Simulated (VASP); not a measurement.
# SrO (Pm-3m) in VASP: a series of runs

SrO is run at these levels: HSE06, PBE, r2SCAN; tasks: single point, relaxation of cell and atoms.

Everything below comes from runs of VASP 6.6.1. Logs are shortened: lines on timing, memory, paths and dates and some standing lists are left out, and cuts for length are marked.

### 1 The cell of the first run

Symmetry: Pm-3m, No. 221, cubic system. The conventional cell has a = 3.100 Å, b = 3.100 Å, c = 3.100 Å, α = 90.00°, β = 90.00°, γ = 90.00°. Sr (site symmetry m-3m) has 8 O at 2.68 Å and 6 Sr at 3.10 Å within 3.5 Å. O (site symmetry m-3m) has 8 Sr at 2.68 Å and 6 O at 3.10 Å within 3.5 Å.

### 2 Single point, HSE06

File POSCAR:

```
SrO
1.0
    3.1002610292      0.0000000000      0.0000000000
    0.0000000000      3.1002610292      0.0000000000
    0.0000000000      0.0000000000      3.1002610292
Sr O
1 1
Direct
    0.0000000000      0.0000000000      0.0000000000
    0.5000000000      0.5000000000      0.5000000000
```

File INCAR.step1:

```
PREC     = Accurate       # precision mode
ENCUT    = 520            # plane-wave cutoff, eV
EDIFF    = 1E-5           # SCF threshold, eV
ISMEAR   = -1             # smearing method
SIGMA    = 0.02           # smearing width, eV
LREAL    = False          # projectors in reciprocal space
LASPH    = True           # aspherical terms in the spheres
NELM     = 100            # most SCF steps
ALGO     = Normal         # electronic algorithm
ISIF     = 2              # what is computed and relaxed
LWAVE    = True           # write WAVECAR
LCHARG   = False          # write CHGCAR
GGA      = PE             # functional
NBANDS   = 15             # bands
```

File INCAR.step2:

```
PREC     = Accurate       # precision mode
ENCUT    = 520            # plane-wave cutoff, eV
EDIFF    = 1E-6           # SCF threshold, eV
ISMEAR   = -1             # smearing method
SIGMA    = 0.02           # smearing width, eV
LREAL    = False          # projectors in reciprocal space
LASPH    = True           # aspherical terms in the spheres
NELM     = 100            # most SCF steps
ALGO     = Normal         # electronic algorithm
ISIF     = 2              # what is computed and relaxed
LWAVE    = False          # write WAVECAR
LCHARG   = False          # write CHGCAR
GGA      = PE             # functional
LHFCALC  = True           # exact exchange
HFSCREEN = 0.2079         # screening, 1/A
PRECFOCK = Normal       
ISTART   = 1            
NBANDS   = 15             # bands
```

File KPOINTS:

```
Automatic mesh
0
Gamma
  6 6 6
```

Potentials or basis: VASP PAW PBE potentials, release 64 (Sr_sv, O).

On the command line:

```bash
> cat potpaw_PBE.64/Sr_sv/POTCAR potpaw_PBE.64/O/POTCAR > POTCAR
> cp INCAR.step1 INCAR
> mpirun -np 1 vasp_std > vasp.out
> cp INCAR.step2 INCAR
> mpirun -np 1 vasp_std > vasp.out
```

OUTCAR:

```text
PREC = Accurate
   ENCUT = 520
   EDIFF = 1E-6
   ISMEAR = -1
   LREAL = False
   LASPH = True
   NELM = 100
   ISIF = 2
   GGA = PE
   LHFCALC = True
   HFSCREEN = 0.2079
   PRECFOCK = Normal
   ISTART = 1

 ion  position               nearest neighbor table
   1  0.000  0.000  0.000-   2 2.68   2 2.68   2 2.68   2 2.68   2 2.68   2 2.68   2 2.68   2 2.68

   2  0.500  0.500  0.500-   1 2.68   1 2.68   1 2.68   1 2.68   1 2.68   1 2.68   1 2.68   1 2.68

  LATTYP: Found a simple cubic cell.
 ALAT       =     3.1002610292

  Lattice vectors:

 A1 = (   3.1002610292,   0.0000000000,   0.0000000000)
 A2 = (   0.0000000000,   3.1002610292,   0.0000000000)
 A3 = (   0.0000000000,   0.0000000000,   3.1002610292)

Analysis of symmetry for initial positions (statically):
=====================================================================
 Subroutine PRICEL returns:
 Original cell was already a primitive cell.

 Routine SETGRP: Setting up the symmetry group for a
 simple cubic supercell.

 Subroutine GETGRP returns: Found 48 space group operations
 (whereof 48 operations were pure point group operations)
 out of a pool of 48 trial point group operations.

The static configuration has the point symmetry O_h .

Analysis of symmetry for dynamics (positions and initial velocities):
=====================================================================
 Subroutine PRICEL returns:
 Original cell was already a primitive cell.

 Routine SETGRP: Setting up the symmetry group for a
 simple cubic supercell.

 Subroutine GETGRP returns: Found 48 space group operations
 (whereof 48 operations were pure point group operations)
 out of a pool of 48 trial point group operations.

The dynamic configuration has the point symmetry O_h .

 Subroutine INISYM returns: Found 48 space group operations
 (whereof 48 operations are pure point group operations),
 and found     1 'primitive' translations

----------------------------------------------------------------------------------------

                                     Primitive cell

  volume of cell :      29.7985

  direct lattice vectors                    reciprocal lattice vectors
     3.100261029  0.000000000  0.000000000     0.322553485  0.000000000  0.000000000
     0.000000000  3.100261029  0.000000000     0.000000000  0.322553485  0.000000000
     0.000000000  0.000000000  3.100261029     0.000000000  0.000000000  0.322553485

[... 95 lines left out ...]
   IALGO  =     38    algorithm
   IMIX   =      1    mixing-type and parameters
     AMIX     =   0.40;   BMIX     =  1.00
     AMIX_MAG =   1.60;   BMIX_MAG =  1.00
  volume/ion in A,a.u.               =      14.90       100.55
  Fermi-wavevector in a.u.,A,eV,Ry     =   1.330607  2.514483 24.089329  1.770516
  Thomas-Fermi vector in A             =   2.459681
   LORBIT       =      0    0 simple, 1 ext, 2 COOP (PROOUT), +10 PAW based schemes
   GGA     = PE    functional components
   LHFCALC =     T    Hartree Fock is set to
   PRECFOCK=normal    Normal, Fast or Accurate (Low or Medium for compatibility)
   ENCUT4O =  -1.0   cutoff for four orbital integrals eV
   NKREDX  =     1    reduce k-point grid by
   NKREDY  =     1    reduce k-point grid by
   NKREDZ  =     1    reduce k-point grid by
   AEXX    =    0.2500 exact exchange contribution
   HFSCREEN=    0.2079 screening length (either q_TF or 0.3 A-1)
   HFSCREENC=   0.2079 screening length for correlation (either q_TF or 0.3 A-1)
   ENCUTFOCK=  -1.0 apply spherical cutoff to Coloumb kernel
   IVDW    =     0    specifies the selected vdW correction
   LEPSILON=     F    determine dielectric tensor
   LRPA    =     F    only Hartree local field effects (RPA)
 non-spin polarized calculation
  energy-cutoff  :      520.00
  volume of cell :       29.80
 maximum number of plane-waves:       840
 NGX is ok and might be reduce to    24

 number of electron      16.0000006 magnetization

 Free energy of the ion-electron system (eV)
  ---------------------------------------------------
  ext. energy  EPLUGINS =         0.00000000
  ---------------------------------------------------
  free energy    TOTEN  =       -13.35915277 eV

  energy without entropy =      -13.35915277  energy(sigma->0) =      -13.35915277

 E-fermi :   2.5429     XC(G=0):  -8.9092

 val. band max:        2.1175639388   @ k =   0.5000   0.5000   0.0000
 cond. band min:       6.3837159333   @ k =   0.0000   0.0000   0.0000
 fundamental gap:      4.2661519944
 Fermi energy:         2.5428941074

 k-point     1 :       0.0000    0.0000    0.0000
  band No.  band energies     occupation
      1     -33.7802      2.00000
      2     -15.1083      2.00000
      3     -13.6443      2.00000
      4     -13.6443      2.00000
      5     -13.6443      2.00000
      6       2.0455      2.00000
      7       2.0455      2.00000
      8       2.0455      2.00000
      9       6.3837      0.00000
     10       6.3837      0.00000
     11       8.4273      0.00000
     12      14.6067      0.00000
     13      14.6067      0.00000
     14      14.6067      0.00000
[... 329 lines left out ...]
      2     -14.7908      2.00000
      3     -14.7908      2.00000
      4     -14.7908      2.00000
      5     -14.3495      2.00000
      6      -1.0484      2.00000
      7      -1.0484      2.00000
      8      -1.0484      2.00000
      9      12.3361      0.00000
     10      12.3361      0.00000
     11      12.3361      0.00000
     12      17.5715      0.00000
     13      17.5715      0.00000
     14      17.6541      0.00000
     15      17.6541      0.00000

------------------------ aborting loop because EDIFF is reached ----------------------------------------

  FORCE on cell =-STRESS in cart. coord.  units (eV):
  Direction    XX          YY          ZZ          XY          YZ          ZX
  --------------------------------------------------------------------------------------
  -------------------------------------------------------------------------------------
  Total        0.1422455      0.1422455      0.1422455     -0.0000000      0.0000000     -0.0000000
  in kB        7.6481148      7.6481148      7.6481148     -0.0000000      0.0000000     -0.0000000
  external PRESSURE =       7.6481148 kB  Pullay stress =       0.0000000 kB

 VOLUME and BASIS-vectors are now :
 -----------------------------------------------------------------------------
  energy-cutoff  :      520.00
  volume of cell :       29.80
      direct lattice vectors                 reciprocal lattice vectors
     3.100261029  0.000000000  0.000000000     0.322553485  0.000000000  0.000000000
     0.000000000  3.100261029  0.000000000     0.000000000  0.322553485  0.000000000
     0.000000000  0.000000000  3.100261029     0.000000000  0.000000000  0.322553485

 POSITION                                       TOTAL-FORCE (eV/Angst)
 -----------------------------------------------------------------------------------
      0.00000      0.00000      0.00000         0.000000      0.000000      0.000000
      1.55013      1.55013      1.55013         0.000000      0.000000      0.000000
 -----------------------------------------------------------------------------------
    total drift:                               -0.000000     -0.000000     -0.000000

  FREE ENERGIE OF THE ION-ELECTRON SYSTEM (eV)
  ---------------------------------------------------
  free  energy   TOTEN  =       -13.3591527700 eV

  energy  without entropy=      -13.3591527700  energy(sigma->0) =      -13.35915277
```

OSZICAR.step1:

```text
N       E                     dE             d eps       ncg     rms          rms(c)
DAV:   1     0.588061473181E+02    0.58806E+02   -0.85813E+03   600   0.107E+03
DAV:   2    -0.105745161565E+02   -0.69381E+02   -0.65812E+02   839   0.219E+02
DAV:   3    -0.131615391473E+02   -0.25870E+01   -0.25771E+01   745   0.363E+01
DAV:   4    -0.132095964918E+02   -0.48057E-01   -0.48049E-01   779   0.494E+00
DAV:   5    -0.132111758718E+02   -0.15794E-02   -0.15794E-02   746   0.775E-01    0.157E+01
DAV:   6    -0.113470421731E+02    0.18641E+01   -0.49084E+00   628   0.179E+01    0.181E+01
DAV:   7    -0.112422026626E+02    0.10484E+00   -0.26584E-01   666   0.404E+00    0.106E+01
DAV:   8    -0.112072464828E+02    0.34956E-01   -0.11900E-01   740   0.334E+00    0.874E-01
DAV:   9    -0.112083989602E+02   -0.11525E-02   -0.70053E-03   776   0.663E-01    0.238E-01
DAV:  10    -0.112083392857E+02    0.59675E-04   -0.66936E-04   691   0.280E-01    0.907E-02
DAV:  11    -0.112083872752E+02   -0.47990E-04   -0.83612E-05   680   0.869E-02    0.388E-02
DAV:  12    -0.112083886425E+02   -0.13673E-05   -0.81832E-06   618   0.332E-02
   1 F= -.11208389E+02 E0= -.11208389E+02  d E =-.207631E-13
```

Run time: 56 min. Hardware: 1 thread of Intel Xeon 8259CL, shared host; peak memory 0.26 GiB.

Results:

```
Free energy            : -13.3592 eV
Pressure               : 0.8 GPa
Band gap on the k mesh : 4.27 eV (least direct gap 4.34 eV)
```

Levels at points of the mesh, in eV from the valence-band top:
```
           k point  band 6  band 7  band 8  band 9  band 10  band 11
(0.00, 0.00, 0.00)   -0.07   -0.07   -0.07    4.27     4.27     6.31
(0.50, 0.00, 0.00)   -3.17   -0.70   -0.70    5.53     9.22    11.26
(0.50, 0.50, 0.00)   -1.35   -1.35    0.00    5.77     6.15     9.30
(0.50, 0.50, 0.50)   -3.17   -3.17   -3.17   10.22    10.22    10.22
```

Caveat: the structure was generated, so it needn't be the stable form of SrO; the PAW data sets were made with another functional, which shifts forces and pressure a little. A k mesh can miss the band edges.

### 3 Single point, PBE, non-collinear spin, zero start, spin-orbit coupling

This run uses another cell than the first one, of 14.94 Å³/atom.

File INCAR:

```
PREC = Accurate
ENCUT = 520
EDIFF = 1E-6
ISMEAR = 0
SIGMA = 0.01
LREAL = False
LASPH = True
NELM = 150
ALGO = Normal
ISIF = 2
LWAVE = False
LCHARG = False
MAGMOM = 0 0 0 0 0 0
LORBIT = 11
LSORBIT = True
GGA_COMPAT = False
LORBMOM = True
GGA = PE
NBANDS = 28
```

File KPOINTS:

```
Automatic mesh
0
Gamma
  8 8 8
```

File POSCAR:

```
SrO
1.0
    3.1028650670      0.0000000000      0.0000000000
    0.0000000000      3.1028650670      0.0000000000
    0.0000000000      0.0000000000      3.1028650670
Sr O
1 1
Direct
    0.0000000000      0.0000000000      0.0000000000
    0.5000000000      0.5000000000      0.5000000000
```

Potentials or basis: VASP PAW PBE potentials, release 64 (Sr_sv, O).

On the command line:

```bash
> cat potpaw_PBE.64/Sr_sv/POTCAR potpaw_PBE.64/O/POTCAR > POTCAR
> mpirun -np 1 vasp_ncl > vasp.out
```

OUTCAR:

```text
PREC = Accurate
   ENCUT = 520
   EDIFF = 1E-6
   ISMEAR = 0
   LREAL = False
   LASPH = True
   NELM = 150
   ISIF = 2
   LORBIT = 11
   LSORBIT = True
   GGA = PE

 ion  position               nearest neighbor table
   1  0.000  0.000  0.000-   2 2.69   2 2.69   2 2.69   2 2.69   2 2.69   2 2.69   2 2.69   2 2.69

   2  0.500  0.500  0.500-   1 2.69   1 2.69   1 2.69   1 2.69   1 2.69   1 2.69   1 2.69   1 2.69

  LATTYP: Found a simple cubic cell.
 ALAT       =     3.1028650670

  Lattice vectors:

 A1 = (   3.1028650670,   0.0000000000,   0.0000000000)
 A2 = (   0.0000000000,   3.1028650670,   0.0000000000)
 A3 = (   0.0000000000,   0.0000000000,   3.1028650670)

Analysis of symmetry for initial positions (statically):
[... 1038 lines left out ...]
 l=   3
     0.0000000     0.0000000     0.0000000     0.0000000     0.0000000     0.0000000     0.0000000
     0.0000000     0.0000000     0.0000000     0.0000000     0.0000000     0.0000000     0.0000000
     0.0000000     0.0000000     0.0000000     0.0000000     0.0000000     0.0000000     0.0000000
     0.0000000     0.0000000     0.0000000     0.0000000     0.0000000     0.0000000     0.0000000
     0.0000000     0.0000000     0.0000000     0.0000000     0.0000000     0.0000000     0.0000000
     0.0000000     0.0000000     0.0000000     0.0000000     0.0000000     0.0000000     0.0000000
     0.0000000     0.0000000     0.0000000     0.0000000     0.0000000     0.0000000     0.0000000

 total charge

# of ion       s       p       d       tot
------------------------------------------
    1        2.017   5.822   0.270   8.109
    2        1.549   3.417   0.000   4.966
--------------------------------------------------
tot          3.566   9.239   0.270  13.075

 magnetization (x)

# of ion       s       p       d       tot
------------------------------------------
    1        0.000   0.000   0.000   0.000
    2       -0.000  -0.000   0.000  -0.000
--------------------------------------------------
tot          0.000  -0.000   0.000   0.000

 magnetization (y)

# of ion       s       p       d       tot
------------------------------------------
    1        0.000   0.000   0.000   0.000
    2       -0.000  -0.000   0.000  -0.000
--------------------------------------------------
tot          0.000   0.000   0.000   0.000

 magnetization (z)

# of ion       s       p       d       tot
------------------------------------------
    1       -0.000   0.000   0.000  -0.000
    2        0.000  -0.000   0.000   0.000
--------------------------------------------------
tot         -0.000   0.000   0.000  -0.000
```

Wall time 35 s (1 thread of Intel Xeon Platinum 8259CL at 2.50GHz (Skylake/Cascade Lake), shared host); peak memory 0.22 GiB.

What came out:

- Free energy: -11.2978 eV
- Pressure: 3.6 GPa
- Net moment: 0.00 μB per cell
- Valence electrons inside the program's atomic spheres: Sr 8.11; O 4.97

Moments on the atoms (μB; x, y, z):
```
Sr  0.00 0.00 0.00
O   0.00 0.00 0.00
```

Caveat: the cell stands under pressure; the structure was generated, so it needn't be the stable form of SrO.

### 4 Relaxation of cell and atoms, r2SCAN

This run uses another cell than the first one, of 15.38 Å³/atom.

File POSCAR:

```
SrO
1.0
    3.1335790780      0.0000000000      0.0000000000
    0.0000000000      3.1335790780      0.0000000000
    0.0000000000      0.0000000000      3.1335790780
Sr O
1 1
Direct
    0.0000000000      0.0000000000      0.0000000000
    0.5000000000      0.5000000000      0.5000000000
```

File INCAR.step1:

```
ALGO     = Normal         # electronic algorithm
EDIFF    = 1E-4           # SCF threshold, eV
ENCUT    = 600            # plane-wave cutoff, eV
GGA      = PE             # functional
ISMEAR   = -1             # smearing method
LASPH    = True           # aspherical terms in the spheres
LCHARG   = False          # write CHGCAR
LREAL    = False          # projectors in reciprocal space
LWAVE    = True           # write WAVECAR
NELM     = 60             # most SCF steps
PREC     = Accurate       # precision mode
SIGMA    = 0.02           # smearing width, eV
```

File INCAR.step2:

```
ALGO     = Normal         # electronic algorithm
EDIFF    = 1E-6           # SCF threshold, eV
EDIFFG   = -0.005         # ionic threshold
ENCUT    = 600            # plane-wave cutoff, eV
IBRION   = 2              # ionic algorithm
ISIF     = 3              # what is computed and relaxed
ISMEAR   = -1             # smearing method
ISTART   = 1            
LASPH    = True           # aspherical terms in the spheres
LCHARG   = False          # write CHGCAR
LMIXTAU  = True         
LREAL    = False          # projectors in reciprocal space
LWAVE    = False          # write WAVECAR
METAGGA  = R2SCAN         # meta-GGA
NELM     = 60             # most SCF steps
NSW      = 80             # ionic steps
PREC     = Accurate       # precision mode
SIGMA    = 0.02           # smearing width, eV
```

File KPOINTS:

```
k-points
0
Gamma
  8 8 8
```

On the command line:

```bash
> cat potpaw_PBE.64/Sr_sv/POTCAR potpaw_PBE.64/O/POTCAR > POTCAR
> cp INCAR.step1 INCAR
> mpirun -np 1 vasp_std > vasp.out
> cp INCAR.step2 INCAR
> mpirun -np 1 vasp_std > vasp.out
```

Run time: 2.5 min. Hardware: 1 thread of Intel Xeon Platinum 8259CL at 2.50GHz (Skylake/Cascade Lake), shared host; peak memory 0.18 GiB.

It converged, with:

```yaml
Free_energy: -26.2912 eV
Relaxed_volume: 15.03 Å³/atom
Relaxed_cell: a = 3.109 Å, b = 3.109 Å, c = 3.109 Å, α = 90.00°, β = 90.00°, γ = 90.00°
Space_group_after_relaxing_to_0.1_Å: Pm-3m (No. 221)
Energy_gained_by_relaxing: 2.5 meV/atom
Ionic_steps: 3
Pressure_after_relaxing: 0.0 GPa
Band_gap_on_the_k_mesh: 3.24 eV (least direct gap 3.31 eV)
```

Step by step:
```tsv
step	energy change (eV)	largest force (eV/Å)	pressure (GPa)	volume (Å³)
1	0.0000	0.0000	-2.22	30.77
2	-0.0044	0.0000	0.80	29.83
3	-0.0050	0.0000	-0.01	30.06
```

Final structure:
```xyz
2
Lattice="3.1094 0.0000 0.0000 0.0000 3.1094 0.0000 0.0000 0.0000 3.1094" Properties=species:S:1:pos:R:3 pbc="T T T"
Sr    0.0000    0.0000    0.0000
O     1.5547    1.5547    1.5547
```

Levels at points of the mesh, in eV from the valence-band top:
```csv
k point,band 5,band 6,band 7,band 8,band 9,band 10,band 11,band 12
"(0.00, 0.00, 0.00)",-15.64,-0.06,-0.06,-0.06,3.24,3.24,5.56,11.11
"(0.50, 0.00, 0.00)",-14.70,-2.90,-0.65,-0.65,4.38,8.03,9.96,9.96
"(0.50, 0.50, 0.00)",-15.29,-1.24,-1.24,0.00,4.77,5.16,8.15,8.15
"(0.50, 0.50, 0.50)",-15.95,-2.94,-2.94,-2.94,8.96,8.96,8.96,13.77
```

Caveat: the structure was generated, so it needn't be the stable form of SrO; the PAW data sets were made with another functional, which shifts forces and pressure a little. A k mesh can miss the band edges.

### 5 Summary

```tsv
task	level	spin	cell	k mesh	cutoff (eV)	smearing	grid for exact exchange (PRECFOCK)	share of exact exchange	screening parameter	gap on the mesh (eV)	pressure (GPa)
single point	HSE06	off	a = 3.100 Å, 2 atoms	6 × 6 × 6	520	fermi-dirac 0.02 eV	Normal	0.25	0.2079 1/Å	4.27	0.8
single point	PBE	non-collinear, zero start, SOC	a = 3.103 Å, 2 atoms	8 × 8 × 8	520	gaussian 0.01 eV	-	-	-	-	3.6
relaxation of cell and atoms	r2SCAN	off	relaxed from a = 3.134 Å, 2 atoms	8 × 8 × 8	600	fermi-dirac 0.02 eV	-	-	-	3.24	0.0
```

Alike in all rows: potentials or basis VASP PAW PBE potentials, release 64 (Sr_sv, O).

Caveats: the structure was generated, so it needn't be the stable form of SrO; the PAW data sets were made with another functional, which shifts forces and pressure a little (at least some runs); the cell stands under pressure (at least some runs).

Absolute energies hang on the potentials; compare differences alone.
